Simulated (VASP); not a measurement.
# ZnHg2Te3 (P6/mmm) in VASP: settings compared

The runs below take ZnHg2Te3 through single point, with PBEsol, r2SCAN+rVV10.

All numbers are computed with VASP 6.6.1; they aren't measurements. Logs are shortened: lines on timing, memory, paths and dates and some standing lists are left out, and cuts for length are marked.

## (1) The cell of the first run

It takes space group P6/mmm (No. 191, hexagonal). The conventional cell has a = 7.119 Å, b = 7.119 Å, c = 4.274 Å, α = 90.00°, β = 90.00°, γ = 120.00°. Within 5.4 Å of Zn (site symmetry 6/mmm) lie 6 Hg at 4.11 Å and 12 Te at 4.15 Å and 2 Zn at 4.27 Å. Hg (site symmetry -6m2) has 6 Te at 2.96 Å within 3.9 Å. Te (site symmetry mmm) has 4 Hg at 2.96 Å and 4 Te at 3.56 Å within 3.9 Å.

## (2) Single point, PBEsol

INCAR reads:

```
PREC = Accurate
ENCUT = 500
EDIFF = 1E-6
ISMEAR = -1
SIGMA = 0.03
LREAL = F
LASPH = T
NELM = 120
ALGO = Normal
ISIF = 2
LWAVE = F
LCHARG = F
GGA = PS
NBANDS = 36
GGA_COMPAT = F
```

KPOINTS reads:

```
Automatic mesh
0
Gamma
  6 6 6
```

POSCAR reads:

```
ZnHg2Te3
1.0
    7.1192615565      0.0000000000      0.0000000000
   -3.5596307782      6.1654613641      0.0000000000
    0.0000000000      0.0000000000      4.2741468307
Zn Hg Te
1 2 3
Direct
    0.0000000000      0.0000000000      0.0000000000
    0.3333333333      0.6666666667      0.0000000000
    0.6666666667      0.3333333333      0.0000000000
    0.5000000000      0.0000000000      0.5000000000
    0.0000000000      0.5000000000      0.5000000000
    0.5000000000      0.5000000000      0.5000000000
```

Potentials or basis: VASP PAW PBE potentials, release 64 (Zn, Hg, Te).

The run is started by

```bash
$ cat potpaw_PBE.64/Zn/POTCAR potpaw_PBE.64/Hg/POTCAR potpaw_PBE.64/Te/POTCAR > POTCAR
$ mpirun -np 1 vasp_std > vasp.out
```

OUTCAR:

```text
PREC = Accurate
   ENCUT = 500
   EDIFF = 1E-6
   ISMEAR = -1
   LREAL = F
   LASPH = T
   NELM = 120
   ISIF = 2
   GGA = PS

 ion  position               nearest neighbor table
   1  0.000  0.000  0.000-
   2  0.333  0.667  0.000-   4 2.96   4 2.96   5 2.96   5 2.96   6 2.96   6 2.96
   3  0.667  0.333  0.000-   4 2.96   4 2.96   5 2.96   5 2.96   6 2.96   6 2.96
   4  0.500  0.000  0.500-   2 2.96   3 2.96   2 2.96   3 2.96   6 3.56   6 3.56   5 3.56   5 3.56

   5  0.000  0.500  0.500-   2 2.96   3 2.96   2 2.96   3 2.96   6 3.56   6 3.56   4 3.56   4 3.56

   6  0.500  0.500  0.500-   2 2.96   3 2.96   2 2.96   3 2.96   4 3.56   4 3.56   5 3.56   5 3.56

  LATTYP: Found a hexagonal cell.
 ALAT       =     7.1192615565
 C/A-ratio  =     0.6003637873

  Lattice vectors:

 A1 = (   7.1192615565,   0.0000000000,   0.0000000000)
 A2 = (  -3.5596307782,   6.1654613641,   0.0000000000)
 A3 = (   0.0000000000,   0.0000000000,   4.2741468307)

Analysis of symmetry for initial positions (statically):
=====================================================================
 Subroutine PRICEL returns:
 Original cell was already a primitive cell.

 Routine SETGRP: Setting up the symmetry group for a
 hexagonal supercell.

 Subroutine GETGRP returns: Found 24 space group operations
 (whereof 24 operations were pure point group operations)
 out of a pool of 24 trial point group operations.

The static configuration has the point symmetry D_6h.

Analysis of symmetry for dynamics (positions and initial velocities):
=====================================================================
 Subroutine PRICEL returns:
 Original cell was already a primitive cell.

 Routine SETGRP: Setting up the symmetry group for a
 hexagonal supercell.

 Subroutine GETGRP returns: Found 24 space group operations
 (whereof 24 operations were pure point group operations)
 out of a pool of 24 trial point group operations.

The dynamic configuration has the point symmetry D_6h.

 Subroutine INISYM returns: Found 24 space group operations
 (whereof 24 operations are pure point group operations),
 and found     1 'primitive' translations

----------------------------------------------------------------------------------------

                                     Primitive cell

  volume of cell :     187.6074

  direct lattice vectors                    reciprocal lattice vectors
     7.119261556  0.000000000  0.000000000     0.140464006  0.081096932  0.000000000
    -3.559630778  6.165461364  0.000000000     0.000000000  0.162193864  0.000000000
     0.000000000  0.000000000  4.274146831     0.000000000  0.000000000  0.233964821

  length of vectors
     7.119261556  7.119261556  4.274146831     0.162193864  0.162193864  0.233964821

  position of ions in fractional coordinates (direct lattice)
     0.000000000  0.000000000  0.000000000
     0.333333333  0.666666667  0.000000000
     0.666666667  0.333333333  0.000000000
     0.500000000  0.000000000  0.500000000
     0.000000000  0.500000000  0.500000000
     0.500000000  0.500000000  0.500000000

  ion indices of the primitive-cell ions
   primitive index   ion index
                 1           1
                 2           2
                 3           3
                 4           4
                 5           5
                 6           6

----------------------------------------------------------------------------------------

 KPOINTS: Automatic mesh

Automatic generation of k-mesh.
 Grid dimensions read from file:
 generate k-points for:    6    6    6

 Generating k-lattice:

  Cartesian coordinates                     Fractional coordinates (reciprocal lattice)
     0.023410668  0.013516155  0.000000000     0.166666667 -0.000000000  0.000000000
     0.000000000  0.027032311  0.000000000     0.000000000  0.166666667  0.000000000
     0.000000000  0.000000000  0.038994137     0.000000000  0.000000000  0.166666667

  Length of vectors
     0.027032311  0.027032311  0.038994137

  Shift w.r.t. Gamma in fractional coordinates (k-lattice)
     0.000000000  0.000000000  0.000000000

 Subroutine IBZKPT returns following result:
 ===========================================

 Found     28 irreducible k-points:

 Following reciprocal coordinates:
            Coordinates               Weight
  0.000000  0.000000  0.000000      1.000000
  0.166667 -0.000000  0.000000      6.000000
  0.333333 -0.000000  0.000000      6.000000
  0.500000 -0.000000  0.000000      3.000000
  0.166667  0.166667  0.000000      6.000000
  0.333333  0.166667  0.000000     12.000000
[... 16 lines left out ...]
  0.166667 -0.000000  0.500000      6.000000
  0.333333 -0.000000  0.500000      6.000000
 [... further k-points ...]
   k-points           NKPTS =     28   k-points in BZ     NKDIM =     28   number of bands    NBANDS=     36
   number of dos      NEDOS =    301   number of ions     NIONS =      6
   total plane-waves  NPLWV =  93312
   dimension x,y,z NGX =    54 NGY =   54 NGZ =   32
   dimension x,y,z NGXF=   108 NGYF=  108 NGZF=   64
   ions per type =               1   2   3
   NGX,Y,Z   is equivalent  to a cutoff of  12.61, 12.61, 12.45 a.u.
   NGXF,Y,Z  is equivalent  to a cutoff of  25.22, 25.22, 24.89 a.u.
 SYSTEM =  unknown system
   PREC   = accura    normal or accurate (medium, high low for compatibility)
   ISTART =      0    job   : 0-new  1-cont  2-samecut
   ICHARG =      2    charge: 1-file 2-atom 10-const
   ISPIN  =      1    spin polarized calculation?
   LNONCOLLINEAR =      F non collinear calculations
   LSORBIT =      F    spin-orbit coupling
   LASPH  =      T    aspherical Exc in radial PAW
   ENCUT  =  500.0 eV  36.75 Ry    6.06 a.u.  12.98 12.98  7.79*2*pi/ulx,y,z
   NELM   =    120;   NELMIN=  2; NELMDL= -5     # of ELM steps
   EDIFF  = 0.1E-05   stopping-criterion for ELM
   LREAL  =      F    real-space projection
   EDIFFG = 0.1E-04   stopping-criterion for IOM
   NSW    =      0    number of steps for IOM
   IBRION =     -1    ionic relax: 0-MD 1-quasi-New 2-CG
   NFREE  =      0    steps in history (QN), initial steepest desc. (CG)
   ISIF   =      2    stress and relaxation
   ISYM   =      2    0-nonsym 1-usesym 2-fastsym
   POTIM  = 0.5000    time-step for ionic-motion
   TEBEG  =    0.0;   TEEND  =   0.0 temperature during run
   PSTRESS=    0.0 pullay stress
   NELECT =      54.0000    total number of electrons
   NUPDOWN=      -1.0000    fix difference up-down
   EMIN   =  10.00;   EMAX   =-10.00  energy-range for DOS
   EFERMI =   0.00;   METHOD = LEGACY
   ISMEAR =    -1;   SIGMA  =   0.03  broadening in eV -4-tet -1-fermi 0-gaus
   EFERMI_NEDOS =   21; number of points for ismear=-14 and -15
   IALGO  =     38    algorithm
   IMIX   =      4    mixing-type and parameters
     AMIX     =   0.40;   BMIX     =  1.00
     AMIX_MAG =   1.60;   BMIX_MAG =  1.00
  volume/ion in A,a.u.               =      31.27       211.01
  Fermi-wavevector in a.u.,A,eV,Ry     =   1.080910  2.042623 15.896583  1.168366
  Thomas-Fermi vector in A             =   2.216913
   LORBIT       =      0    0 simple, 1 ext, 2 COOP (PROOUT), +10 PAW based schemes
   GGA     = PS    functional components
   LHFCALC =     F    Hartree Fock is set to
   AEXX    =    0.0000 exact exchange contribution
   IVDW    =     0    specifies the selected vdW correction
   LEPSILON=     F    determine dielectric tensor
   LRPA    =     F    only Hartree local field effects (RPA)
 non-spin polarized calculation
  energy-cutoff  :      500.00
  volume of cell :      187.61
 maximum number of plane-waves:      4804
 NGX is ok and might be reduce to    54
   NGX = 25   NGY = 25   NGZ = 15

 number of electron      54.0000009 magnetization

 Free energy of the ion-electron system (eV)
  ---------------------------------------------------
  ext. energy  EPLUGINS =         0.00000000
  ---------------------------------------------------
  free energy    TOTEN  =       -10.98276419 eV

  energy without entropy =      -10.97272592  energy(sigma->0) =      -10.97774505

 E-fermi :   3.2653     XC(G=0):  -9.2900

 val. band max:        3.2609227388   @ k =   0.5000  -0.0000   0.5000
 cond. band min:       3.2728639891   @ k =   0.3333   0.1667   0.1667
 fundamental gap:      0.0119412503
 Fermi energy:         3.2652853284

 k-point     1 :       0.0000    0.0000    0.0000
  band No.  band energies     occupation
      1      -9.4717      2.00000
      2      -7.6311      2.00000
      3      -7.6311      2.00000
      4      -5.0860      2.00000
      5      -4.2378      2.00000
      6      -4.2378      2.00000
[... 28 lines left out ...]
     35       7.7329      0.00000
     36       8.9022      0.00000

 k-point     2 :       0.1667   -0.0000    0.0000
  band No.  band energies     occupation
      1      -9.4013      2.00000
      2      -7.8303      2.00000
      3      -7.6353      2.00000
      4      -4.8945      2.00000
      5      -4.2394      2.00000
      6      -4.2217      2.00000
[... 28 lines left out ...]
     35       7.9903      0.00000
     36       9.2704      0.00000

 k-point     3 :       0.3333   -0.0000    0.0000
  band No.  band energies     occupation
      1      -9.2077      2.00000
      2      -8.2353      2.00000
      3      -7.6438      2.00000
      4      -4.5521      2.00000
      5      -4.2425      2.00000
      6      -4.1789      2.00000
[... 28 lines left out ...]
     35       8.4138      0.00000
     36       8.9942      0.00000
[... 742 lines left out ...]
 k-point    23 :       0.1667   -0.0000    0.5000
  band No.  band energies     occupation
      1      -8.6774      2.00000
      2      -7.7340      2.00000
      3      -7.6595      2.00000
      4      -4.2858      2.00000
      5      -4.2721      2.00000
      6      -3.9647      2.00000
[... 28 lines left out ...]
     35       9.0815      0.00000
     36       9.5909      0.00000

 k-point    24 :       0.3333   -0.0000    0.5000
  band No.  band energies     occupation
      1      -8.5362      2.00000
      2      -7.9309      2.00000
      3      -7.6718      2.00000
      4      -4.2556      2.00000
      5      -4.1881      2.00000
      6      -3.9826      2.00000
[... 28 lines left out ...]
     35       9.0256      0.00000
     36       9.3879      0.00000

 [... further k-points ...]
[... 5 lines left out ...]
  --------------------------------------------------------------------------------------
  -------------------------------------------------------------------------------------
  Total        0.1241903      0.1241903      0.2402503      0.0000000     -0.0000000      0.0000000
  in kB        1.0605918      1.0605918      2.0517502      0.0000000     -0.0000000      0.0000000
  external PRESSURE =       1.3909779 kB  Pullay stress =       0.0000000 kB

 VOLUME and BASIS-vectors are now :
 -----------------------------------------------------------------------------
  energy-cutoff  :      500.00
  volume of cell :      187.61
      direct lattice vectors                 reciprocal lattice vectors
     7.119261556  0.000000000  0.000000000     0.140464006  0.081096932  0.000000000
    -3.559630778  6.165461364  0.000000000     0.000000000  0.162193864  0.000000000
     0.000000000  0.000000000  4.274146831     0.000000000  0.000000000  0.233964821

 POSITION                                       TOTAL-FORCE (eV/Angst)
 -----------------------------------------------------------------------------------
      0.00000      0.00000      0.00000        -0.000000      0.000000      0.000000
     -0.00000      4.11031      0.00000        -0.000000      0.000000     -0.000000
      3.55963      2.05515      0.00000         0.000000      0.000000      0.000000
      3.55963      0.00000      2.13707        -0.000000      0.000000      0.000000
     -1.77982      3.08273      2.13707        -0.000000      0.000000      0.000000
      1.77982      3.08273      2.13707        -0.000000      0.000000      0.000000
 -----------------------------------------------------------------------------------
    total drift:                                0.000000      0.000000     -0.000000

  FREE ENERGIE OF THE ION-ELECTRON SYSTEM (eV)
  ---------------------------------------------------
  free  energy   TOTEN  =       -10.9827641896 eV

  energy  without entropy=      -10.9727259195  energy(sigma->0) =      -10.97774505
```

It took 4.4 min on 1 thread of Oxide Virtual Turin-like, shared host; peak memory 0.37 GiB.

Results:

```yaml
Free_energy: -10.9828 eV
Pressure: 0.1 GPa
Band_gap_on_the_k_mesh: zero (bands 27 and 28 overlap by 1.06 eV)
```

Caveat: the PAW data sets were made with another functional, which shifts forces and pressure a little; spin-orbit coupling is left out, which moves the levels of the heavy elements.

## (3) Single point, r2SCAN+rVV10

This run uses another cell than the first one, of 32.22 Å³/atom.

Edit POSCAR of step 2 so:

```diff
@@ -2,5 +2,5 @@
 1.0
-    7.1192615565      0.0000000000      0.0000000000
-   -3.5596307782      6.1654613641      0.0000000000
-    0.0000000000      0.0000000000      4.2741468307
+    7.2621488019      0.0000000000      0.0000000000
+   -3.6310744009      6.2892053485      0.0000000000
+    0.0000000000      0.0000000000      4.2330333972
 Zn Hg Te
```

INCAR.step1 reads:

```
PREC = Accurate
ENCUT = 550
ISMEAR = -1
SIGMA = 0.03
LREAL = False
LASPH = True
NELM = 120
NBANDS = 36
GGA = PE
ALGO = Normal
EDIFF = 1E-5
LWAVE = True
LCHARG = False
GGA_COMPAT = False
```

INCAR.step2 reads:

```
PREC = Accurate
ENCUT = 550
EDIFF = 1E-6
ISMEAR = -1
SIGMA = 0.03
LREAL = False
LASPH = True
NELM = 120
ALGO = Normal
ISIF = 2
LWAVE = False
LCHARG = False
METAGGA = R2SCAN
LMIXTAU = True
LUSE_VDW = True
IVDW_NL = 2
BPARAM = 11.95
CPARAM = 0.0093
NBANDS = 36
ISTART = 1
GGA_COMPAT = False
```

KPOINTS is that of step 2.

Potentials or basis: VASP PAW PBE potentials, release 64 (Zn, Hg, Te).

The run is started by

```bash
$ cat potpaw_PBE.64/Zn/POTCAR potpaw_PBE.64/Hg/POTCAR potpaw_PBE.64/Te/POTCAR > POTCAR
$ cp INCAR.step1 INCAR
$ mpirun -np 1 vasp_std > vasp.out
$ cp INCAR.step2 INCAR
$ mpirun -np 1 vasp_std > vasp.out
```

Wall time 14 min (1 thread of Oxide Virtual Turin-like, shared host); peak memory 0.8 GiB.

Results (log left out):

```
Free energy            : -179.8088 eV
Pressure               : 0.3 GPa
Band gap on the k mesh : zero (bands 27 and 28 overlap by 0.91 eV)
```

Stress tensor (GPa, compression positive):
```
0.26 0.00 0.00
0.00 0.26 0.00
0.00 0.00 0.44
```

Levels at points of the mesh, in eV from the Fermi level:
```tsv
k point	band 25	band 26	band 27	band 28	band 29	band 30
(0.00, 0.00, 0.00)	0.22	0.22	0.28	0.37	0.37	2.99
(0.50, 0.00, 0.00)	-1.05	-0.32	0.21	0.39	0.60	1.80
(0.00, 0.00, 0.50)	-2.20	-0.61	0.61	1.25	1.25	2.08
(0.50, 0.00, 0.50)	-1.35	-1.32	-0.82	0.06	1.14	1.31
```

Caveat: the PAW data sets were made with another functional, which shifts forces and pressure a little; spin-orbit coupling is left out, which moves the levels of the heavy elements.

## (4) Single point, r2SCAN+rVV10

This run uses another cell than the first one, of 32.22 Å³/atom.

POSCAR is that of step 3.

INCAR.step1 reads:

```
ALGO = Normal
EDIFF = 1E-5
ENCUT = 550
GGA = PE
GGA_COMPAT = False
ISMEAR = -1
LASPH = True
LCHARG = False
LREAL = False
LWAVE = True
NBANDS = 36
NELM = 120
PREC = Accurate
SIGMA = 0.03
```

INCAR.step2 reads:

```
ALGO = Normal
BPARAM = 11.95
CPARAM = 0.0093
EDIFF = 1E-6
ENCUT = 550
GGA_COMPAT = False
ISIF = 2
ISMEAR = -1
ISTART = 1
IVDW_NL = 2
LASPH = True
LCHARG = False
LMIXTAU = True
LREAL = False
LUSE_VDW = True
LWAVE = False
METAGGA = R2SCAN
NBANDS = 36
NELM = 120
PREC = Accurate
SIGMA = 0.03
```

KPOINTS reads:

```
k-points
0
Gamma
  6 6 8
```

The run is started by

```bash
$ cat potpaw_PBE.64/Zn/POTCAR potpaw_PBE.64/Hg/POTCAR potpaw_PBE.64/Te/POTCAR > POTCAR
$ cp INCAR.step1 INCAR
$ mpirun -np 1 vasp_std > vasp.out
$ cp INCAR.step2 INCAR
$ mpirun -np 1 vasp_std > vasp.out
```

Run time: 22 min. Hardware: 1 thread of Oxide Virtual Turin-like, shared host; peak memory 0.84 GiB.

The run converged. Its results:

```
Free energy            : -179.7936 eV
Pressure               : 0.4 GPa
Band gap on the k mesh : zero (bands 27 and 28 overlap by 0.98 eV)
```

Stress tensor (GPa, compression positive):
```
0.22 0.00 0.00
0.00 0.22 0.00
0.00 0.00 0.83
```

Levels at points of the mesh, in eV from the Fermi level:
```tsv
k point	band 23	band 24	band 25	band 26	band 27	band 28	band 29	band 30	band 31	band 32
(0.00, 0.00, 0.00)	-1.70	-1.30	0.25	0.25	0.31	0.39	0.39	3.02	3.77	3.99
(0.50, 0.00, 0.00)	-1.84	-1.75	-1.02	-0.31	0.25	0.42	0.63	1.82	3.40	3.77
(0.00, 0.00, 0.50)	-2.99	-2.18	-2.18	-0.62	0.63	1.28	1.28	2.10	2.10	2.32
(0.50, 0.00, 0.50)	-1.96	-1.76	-1.34	-1.30	-0.80	0.07	1.17	1.34	3.57	3.81
```

Caveat: the PAW data sets were made with another functional, which shifts forces and pressure a little; spin-orbit coupling is left out, which moves the levels of the heavy elements.

## (5) The runs side by side

| level | cell | k mesh | cutoff (eV) | gap on the mesh (eV) | pressure (GPa) |
| --- | --- | --- | --- | --- | --- |
| PBEsol | a = 7.119, b = 7.119, c = 4.274 Å, angles 90.0, 90.0, 120.0°, 6 atoms | 6 × 6 × 6 | 500 | none | 0.1 |
| r2SCAN+rVV10 | a = 7.262, b = 7.262, c = 4.233 Å, angles 90.0, 90.0, 120.0°, 6 atoms | 6 × 6 × 6 | 550 | none | 0.3 |
| r2SCAN+rVV10 | a = 7.262, b = 7.262, c = 4.233 Å, angles 90.0, 90.0, 120.0°, 6 atoms | 6 × 6 × 8 | 550 | none | 0.4 |

Alike in all rows: task single point; potentials or basis VASP PAW PBE potentials, release 64 (Zn, Hg, Te); no spin polarisation; smearing fermi-dirac 0.03 eV.

Caveats: the PAW data sets were made with another functional, which shifts forces and pressure a little; spin-orbit coupling is left out, which moves the levels of the heavy elements.

Absolute energies hang on the potentials; compare differences alone.

The gap in the log of VASP goes by the Fermi energy; the results here count the filled bands.